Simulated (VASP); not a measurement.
# BeCd3S2 (P-4m2) in VASP: relaxation of cell and atoms with PBE

Aim: the relaxation of cell and atoms of BeCd3S2 with PBE.

Program: VASP 6.6.1. These are calculated values, not measurements. Logs are shortened: lines on timing, memory, paths and dates and some standing lists are left out, and cuts for length are marked.

### 1 The cell of the first run

Symmetry: P-4m2, No. 115, tetragonal system. Conventional cell: a = 3.753 Å, b = 3.753 Å, c = 9.016 Å, α = 90.00°, β = 90.00°, γ = 90.00°. Within 3.6 Å of Be (site symmetry -4m2) lie 4 Cd at 2.65 Å and 4 S at 3.53 Å. Within 3.8 Å of Cd (site symmetry 2mm) lie 5 S at 2.67 to 2.76 Å and 10 Cd at 3.63 to 3.77 Å and 2 Be at 3.77 Å. Within 3.6 Å of Cd (site symmetry -4m2) lie 4 Be at 2.65 Å and 4 S at 3.53 Å. S (site symmetry 2mm) has 7 Cd at 2.67 to 3.53 Å and 2 Be at 3.53 Å within 3.6 Å.

The cell was generated, and may not be a known phase.

### 2 Relaxation of cell and atoms, PBE

The input, INCAR:

```
ALGO = Normal ; EDIFF = 1E-6
EDIFFG = -0.01 ; ENCUT = 600
GGA = PE ; IBRION = 2
ISIF = 3 ; ISMEAR = 0
LASPH = True ; LCHARG = False
LREAL = False ; LWAVE = False
NELM = 60 ; NSW = 100
PREC = Accurate ; SIGMA = 0.1
```

The input, KPOINTS:

```
k-points
0
Gamma
  10 10 4
```

The input, POSCAR:

```
BeCd3S2
1.0
    3.7526068843      0.0000000000      0.0000000000
    0.0000000000      3.7526068843      0.0000000000
    0.0000000000      0.0000000000      9.0159722510
Be Cd S
1 3 2
Direct
    0.5000000000      0.5000000000      0.0000000000
    0.5000000000      0.0000000000      0.3623233632
    0.0000000000      0.5000000000      0.6376766368
    0.0000000000      0.0000000000      0.0000000000
    0.5000000000      0.0000000000      0.6688318095
    0.0000000000      0.5000000000      0.3311681905
```

Potentials or basis: VASP PAW PBE potentials, release 64 (Be, Cd, S).

On the command line:

```bash
$ cat potpaw_PBE.64/Be/POTCAR potpaw_PBE.64/Cd/POTCAR potpaw_PBE.64/S/POTCAR > POTCAR
$ mpirun -np 1 vasp_std > vasp.out
```

OUTCAR:

```text
EDIFF = 1E-6
   EDIFFG = -0.01
   ENCUT = 600
   GGA = PE
   IBRION = 2
   ISIF = 3
   ISMEAR = 0
   LASPH = True
   LREAL = False
   NELM = 60
   NSW = 100
   PREC = Accurate

 ion  position               nearest neighbor table
   1  0.500  0.500  0.000-   4 2.65   4 2.65   4 2.65   4 2.65
   2  0.500  0.000  0.362-   6 2.67   6 2.67   6 2.67   6 2.67   5 2.76   3 3.63   3 3.63   3 3.63
                             3 3.63   4 3.77   4 3.77
   3  0.000  0.500  0.638-   5 2.67   5 2.67   5 2.67   5 2.67   6 2.76   2 3.63   2 3.63   2 3.63
                             2 3.63   4 3.77   4 3.77
   4  0.000  0.000  0.000-   1 2.65   1 2.65   1 2.65   1 2.65   3 3.77   3 3.77   2 3.77   2 3.77

   5  0.500  0.000  0.669-   3 2.67   3 2.67   3 2.67   3 2.67   2 2.76
   6  0.000  0.500  0.331-   2 2.67   2 2.67   2 2.67   2 2.67   3 2.76

  LATTYP: Found a simple tetragonal cell.
 ALAT       =     3.7526068843
 C/A-ratio  =     2.4025890611

  Lattice vectors:

 A1 = (   3.7526068843,   0.0000000000,   0.0000000000)
 A2 = (   0.0000000000,   3.7526068843,   0.0000000000)
 A3 = (   0.0000000000,   0.0000000000,   9.0159722510)

Analysis of symmetry for initial positions (statically):
=====================================================================
 Subroutine PRICEL returns:
 Original cell was already a primitive cell.

 Routine SETGRP: Setting up the symmetry group for a
 simple tetragonal supercell.

 Subroutine GETGRP returns: Found  8 space group operations
 (whereof  8 operations were pure point group operations)
 out of a pool of 16 trial point group operations.

The static configuration has the point symmetry D_2d.

Analysis of symmetry for dynamics (positions and initial velocities):
=====================================================================
 Subroutine PRICEL returns:
 Original cell was already a primitive cell.

 Routine SETGRP: Setting up the symmetry group for a
 simple tetragonal supercell.

 Subroutine GETGRP returns: Found  8 space group operations
 (whereof  8 operations were pure point group operations)
 out of a pool of 16 trial point group operations.

The dynamic configuration has the point symmetry D_2d.

 Subroutine INISYM returns: Found  8 space group operations
 (whereof  8 operations are pure point group operations),
 and found     1 'primitive' translations

----------------------------------------------------------------------------------------

                                     Primitive cell

  volume of cell :     126.9634

  direct lattice vectors                    reciprocal lattice vectors
     3.752606884  0.000000000  0.000000000     0.266481417  0.000000000  0.000000000
     0.000000000  3.752606884  0.000000000     0.000000000  0.266481417  0.000000000
     0.000000000  0.000000000  9.015972251     0.000000000  0.000000000  0.110914272

  length of vectors
     3.752606884  3.752606884  9.015972251     0.266481417  0.266481417  0.110914272

  position of ions in fractional coordinates (direct lattice)
     0.500000000  0.500000000  0.000000000
     0.500000000  0.000000000  0.362323363
     0.000000000  0.500000000  0.637676637
     0.000000000  0.000000000  0.000000000
     0.500000000  0.000000000  0.668831809
     0.000000000  0.500000000  0.331168191

  ion indices of the primitive-cell ions
   primitive index   ion index
                 1           1
                 2           2
                 3           3
                 4           4
                 5           5
                 6           6

----------------------------------------------------------------------------------------

 KPOINTS: k-points

Automatic generation of k-mesh.
 Grid dimensions read from file:
 generate k-points for:   10   10    4

 Generating k-lattice:

  Cartesian coordinates                     Fractional coordinates (reciprocal lattice)
     0.026648142  0.000000000  0.000000000     0.100000000  0.000000000  0.000000000
     0.000000000  0.026648142  0.000000000     0.000000000  0.100000000  0.000000000
     0.000000000  0.000000000  0.027728568     0.000000000  0.000000000  0.250000000

  Length of vectors
     0.026648142  0.026648142  0.027728568

  Shift w.r.t. Gamma in fractional coordinates (k-lattice)
     0.000000000  0.000000000  0.000000000

 Subroutine IBZKPT returns following result:
 ===========================================

 Found     63 irreducible k-points:

 Following reciprocal coordinates:
            Coordinates               Weight
  0.000000  0.000000  0.000000      1.000000
  0.100000  0.000000  0.000000      4.000000
  0.200000  0.000000  0.000000      4.000000
  0.300000  0.000000  0.000000      4.000000
  0.400000  0.000000  0.000000      4.000000
  0.500000  0.000000  0.000000      2.000000
[... 16 lines left out ...]
  0.100000  0.000000  0.250000      8.000000
  0.200000  0.000000  0.250000      8.000000
 [... further k-points ...]
   k-points           NKPTS =     63   k-points in BZ     NKDIM =     63   number of bands    NBANDS=     30
   number of dos      NEDOS =    301   number of ions     NIONS =      6
   total plane-waves  NPLWV =  64800
   dimension x,y,z NGX =    30 NGY =   30 NGZ =   72
   dimension x,y,z NGXF=    60 NGYF=   60 NGZF=  144
   ions per type =               1   3   2
   NGX,Y,Z   is equivalent  to a cutoff of  13.29, 13.29, 13.28 a.u.
   NGXF,Y,Z  is equivalent  to a cutoff of  26.58, 26.58, 26.55 a.u.
 SYSTEM =  unknown system
   PREC   = accura    normal or accurate (medium, high low for compatibility)
   ISTART =      0    job   : 0-new  1-cont  2-samecut
   ICHARG =      2    charge: 1-file 2-atom 10-const
   ISPIN  =      1    spin polarized calculation?
   LNONCOLLINEAR =      F non collinear calculations
   LSORBIT =      F    spin-orbit coupling
   LASPH  =      T    aspherical Exc in radial PAW
   ENCUT  =  600.0 eV  44.10 Ry    6.64 a.u.   7.49  7.49 18.01*2*pi/ulx,y,z
   NELM   =     60;   NELMIN=  2; NELMDL= -5     # of ELM steps
   EDIFF  = 0.1E-05   stopping-criterion for ELM
   LREAL  =      F    real-space projection
   EDIFFG = -.1E-01   stopping-criterion for IOM
   NSW    =    100    number of steps for IOM
   IBRION =      2    ionic relax: 0-MD 1-quasi-New 2-CG
   NFREE  =      1    steps in history (QN), initial steepest desc. (CG)
   ISIF   =      3    stress and relaxation
   ISYM   =      2    0-nonsym 1-usesym 2-fastsym
   POTIM  = 0.5000    time-step for ionic-motion
   TEBEG  =    0.0;   TEEND  =   0.0 temperature during run
   PSTRESS=    0.0 pullay stress
   NELECT =      50.0000    total number of electrons
   NUPDOWN=      -1.0000    fix difference up-down
   EMIN   =  10.00;   EMAX   =-10.00  energy-range for DOS
   EFERMI =   0.00;   METHOD = LEGACY
   ISMEAR =     0;   SIGMA  =   0.10  broadening in eV -4-tet -1-fermi 0-gaus
   EFERMI_NEDOS =   21; number of points for ismear=-14 and -15
   IALGO  =     38    algorithm
   IMIX   =      4    mixing-type and parameters
     AMIX     =   0.40;   BMIX     =  1.00
     AMIX_MAG =   1.60;   BMIX_MAG =  1.00
  volume/ion in A,a.u.               =      21.16       142.80
  Fermi-wavevector in a.u.,A,eV,Ry     =   1.199974  2.267623 19.591549  1.439938
  Thomas-Fermi vector in A             =   2.335823
   LORBIT       =      0    0 simple, 1 ext, 2 COOP (PROOUT), +10 PAW based schemes
   GGA     = PE    functional components
   LHFCALC =     F    Hartree Fock is set to
   AEXX    =    0.0000 exact exchange contribution
   IVDW    =     0    specifies the selected vdW correction
   LEPSILON=     F    determine dielectric tensor
   LRPA    =     F    only Hartree local field effects (RPA)
 conjugate gradient relaxation of ions
 non-spin polarized calculation
 Gauss-broadening in eV      SIGMA  =   0.10
  energy-cutoff  :      600.00
  volume of cell :      126.96
 maximum number of plane-waves:      4276
 NGX is ok and might be reduce to    30

--------------------------------------- Ionic step        1  -------------------------------------------

 number of electron      50.0000023 magnetization

 Free energy of the ion-electron system (eV)
  ---------------------------------------------------
  ext. energy  EPLUGINS =         0.00000000
  ---------------------------------------------------
  free energy    TOTEN  =       -13.89328973 eV

  energy without entropy =      -13.88571120  energy(sigma->0) =      -13.88950046

------------------------ aborting loop because EDIFF is reached ----------------------------------------

  FORCE on cell =-STRESS in cart. coord.  units (eV):
  Direction    XX          YY          ZZ          XY          YZ          ZX
  --------------------------------------------------------------------------------------
  -------------------------------------------------------------------------------------
  Total        0.0911541      0.0911541      0.2557142      0.0000000      0.0000000      0.0000000
  in kB        1.1502920      1.1502920      3.2269086      0.0000000      0.0000000      0.0000000
  external PRESSURE =       1.8424975 kB  Pullay stress =       0.0000000 kB

 VOLUME and BASIS-vectors are now :
 -----------------------------------------------------------------------------
  energy-cutoff  :      600.00
  volume of cell :      126.96
      direct lattice vectors                 reciprocal lattice vectors
     3.752606884  0.000000000  0.000000000     0.266481417  0.000000000  0.000000000
     0.000000000  3.752606884  0.000000000     0.000000000  0.266481417  0.000000000
     0.000000000  0.000000000  9.015972251     0.000000000  0.000000000  0.110914272
[... 161 lines left out ...]
 POSITION                                       TOTAL-FORCE (eV/Angst)
 -----------------------------------------------------------------------------------
      1.87643      1.87643      0.00000        -0.000000     -0.000000      0.000000
      1.87643      0.00000      3.27336         0.000000      0.000000     -0.014567
     -0.00000      1.87643      5.77925        -0.000000      0.000000      0.014567
      3.75285      0.00000      0.00000         0.000000      0.000000      0.000000
      1.87643      0.00000      6.05991        -0.000000      0.000000      0.008480
     -0.00000      1.87643      2.99270         0.000000     -0.000000     -0.008480
 -----------------------------------------------------------------------------------
    total drift:                                0.000000     -0.000000      0.000000

  FREE ENERGIE OF THE ION-ELECTRON SYSTEM (eV)
  ---------------------------------------------------
  free  energy   TOTEN  =       -13.8945230007 eV

  energy  without entropy=      -13.8870984469  energy(sigma->0) =      -13.89081072

--------------------------------------- Ionic step        6  -------------------------------------------

 number of electron      50.0000022 magnetization

 Free energy of the ion-electron system (eV)
  ---------------------------------------------------
  ext. energy  EPLUGINS =         0.00000000
  ---------------------------------------------------
  free energy    TOTEN  =       -13.89456735 eV

  energy without entropy =      -13.88715840  energy(sigma->0) =      -13.89086287

 E-fermi :   3.3229     XC(G=0):  -9.9215

 val. band max:        3.3162347411   @ k =   0.5000   0.4000   0.0000
 cond. band min:       3.3301731497   @ k =   0.5000   0.5000   0.2500
 fundamental gap:      0.0139384086
 Fermi energy:         3.3229276371

 k-point     1 :       0.0000    0.0000    0.0000
  band No.  band energies     occupation
      1     -10.6118      2.00000
      2     -10.2365      2.00000
      3      -5.7981      2.00000
      4      -5.6582      2.00000
      5      -5.6165      2.00000
      6      -5.5834      2.00000
[... 781 lines left out ...]
     29       5.8313      0.00000
     30       7.6436      0.00000

 [... further k-points ...]
[... 5 lines left out ...]
  --------------------------------------------------------------------------------------
  -------------------------------------------------------------------------------------
  Total        0.0158278      0.0158278     -0.0259498      0.0000000      0.0000000      0.0000000
  in kB        0.1990123      0.1990123     -0.3262809      0.0000000      0.0000000      0.0000000
  external PRESSURE =       0.0239146 kB  Pullay stress =       0.0000000 kB

 VOLUME and BASIS-vectors are now :
 -----------------------------------------------------------------------------
  energy-cutoff  :      600.00
  volume of cell :      127.42
      direct lattice vectors                 reciprocal lattice vectors
     3.750894876  0.000000000  0.000000000     0.266603046  0.000000000  0.000000000
     0.000000000  3.750894876  0.000000000     0.000000000  0.266603046  0.000000000
    -0.000000000  0.000000000  9.056958647     0.000000000  0.000000000  0.110412340

 POSITION                                       TOTAL-FORCE (eV/Angst)
 -----------------------------------------------------------------------------------
      1.87545      1.87545      0.00000        -0.000000      0.000000      0.000000
      1.87545      0.00000      3.27367         0.000000      0.000000     -0.009664
     -0.00000      1.87545      5.78329        -0.000000      0.000000      0.009664
      0.00000      0.00000      0.00000        -0.000000      0.000000      0.000000
      1.87545      0.00000      6.06369        -0.000000      0.000000      0.006161
      3.75089      1.87545      2.99327         0.000000     -0.000000     -0.006161
 -----------------------------------------------------------------------------------
    total drift:                                0.000000      0.000000     -0.000000

  FREE ENERGIE OF THE ION-ELECTRON SYSTEM (eV)
  ---------------------------------------------------
  free  energy   TOTEN  =       -13.8945673502 eV

  energy  without entropy=      -13.8871583952  energy(sigma->0) =      -13.89086287

 reached required accuracy - stopping structural energy minimisation
```

Wall time 14 min (1 thread of Intel Xeon Platinum 8259CL at 2.50GHz (Skylake/Cascade Lake), shared host); peak memory 0.42 GiB.

Results:

- Free energy: -13.8946 eV
- Relaxed volume: 21.24 Å³/atom
- Relaxed cell: a = 3.751 Å, b = 3.751 Å, c = 9.057 Å, α = 90.00°, β = 90.00°, γ = 90.00°
- Space group after relaxing (to 0.1 Å): P-4m2 (No. 115)
- Energy gained by relaxing: 0.2 meV/atom
- Ionic steps: 6
- Pressure after relaxing: 0.0 GPa
- Largest force after relaxing: 0.010 eV/Å
- Band gap on the k mesh: zero (bands 25 and 26 overlap by 1.19 eV)

Forces on the atoms (eV/Å):
```
Be   0.000  0.000  0.000
Cd   0.000  0.000 -0.010
Cd   0.000  0.000  0.010
Cd   0.000  0.000  0.000
S    0.000  0.000  0.006
S    0.000  0.000 -0.006
```

The path:
| step | energy change (eV) | largest force (eV/Å) | pressure (GPa) | volume (Å³) |
| --- | --- | --- | --- | --- |
| 1 | 0.0000 | 0.0561 | 0.18 | 126.96 |
| 2 | -0.0008 | 0.0351 | -0.03 | 127.41 |
| 3 | -0.0009 | 0.0277 | -0.10 | 127.58 |
| 4 | -0.0009 | 0.0251 | -0.13 | 127.64 |
| 5 | -0.0012 | 0.0146 | -0.04 | 127.50 |
| 6 | -0.0013 | 0.0097 | 0.00 | 127.42 |

Final structure:
```xyz
6
Lattice="3.7509 0.0000 0.0000 0.0000 3.7509 0.0000 0.0000 0.0000 9.0570" Properties=species:S:1:pos:R:3 pbc="T T T"
Be    1.8754    1.8754    0.0000
Cd    1.8754    0.0000    3.2737
Cd    0.0000    1.8754    5.7833
Cd    0.0000    0.0000    0.0000
S     1.8754    0.0000    6.0637
S     3.7509    1.8754    2.9933
```

Levels at points of the mesh, in eV from the Fermi level:
| k point | band 21 | band 22 | band 23 | band 24 | band 25 | band 26 | band 27 | band 28 | band 29 | band 30 |
| --- | --- | --- | --- | --- | --- | --- | --- | --- | --- | --- |
| (0.00, 0.00, 0.00) | -3.04 | -3.04 | -2.40 | -2.40 | -0.03 | 0.29 | 0.98 | 1.94 | 1.94 | 4.67 |
| (0.50, 0.00, 0.00) | -4.09 | -1.81 | -1.79 | -1.15 | -1.14 | 1.12 | 1.39 | 3.92 | 3.96 | 4.26 |
| (0.50, 0.50, 0.00) | -4.29 | -3.30 | -3.30 | -2.04 | -2.04 | -0.74 | -0.13 | 0.38 | 0.38 | 2.52 |
| (0.00, 0.00, 0.50) | -3.01 | -2.43 | -2.43 | -1.91 | -1.34 | 0.01 | 1.96 | 1.96 | 2.53 | 4.86 |
| (0.50, 0.00, 0.50) | -3.49 | -2.75 | -2.65 | -1.15 | -1.14 | 2.21 | 2.88 | 3.08 | 3.12 | 4.17 |
| (0.50, 0.50, 0.50) | -4.30 | -3.45 | -3.45 | -1.34 | -1.34 | -0.62 | -0.48 | -0.48 | -0.04 | 2.25 |
